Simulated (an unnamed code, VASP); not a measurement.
**Si in VASP and in the unnamed code**

```
Si
1.0
     2.55445    0.00000    0.00000
    -1.27722    2.21221    0.00000
     0.00000    0.00000    4.30886
Si
2
Direct
  0.33333 0.66667 0.25000
  0.66667 0.33333 0.75000
```

Alike in both runs: task single point; functional LDA; k mesh 15 × 15 × 8; occupations fermi-dirac, width 0.1 eV; no spin polarisation.

```csv
,VASP,unnamed code
version,VASP 6.6.1,unnamed code
potentials or method,"VASP PAW LDA potentials, release 64 (Si), cutoff 520 eV","plane waves (420 eV) with PAW, scalar-relativistic"
valence electrons in the cell,8,8
```

The unnamed code gave:

| Item | Value |
| --- | --- |
| pressure (GPa) | 15.7 |
| traceless stress, the component that is largest in VASP (GPa) | 0.62 |

Problem. Estimate VASP's values.

Solution. Pressure (GPa): 15.8; traceless stress, the component that is largest in VASP (GPa): 0.65.

LDA's correlation is that of Perdew and Zunger in VASP and of Perdew and Wang (1992) in the unnamed code.
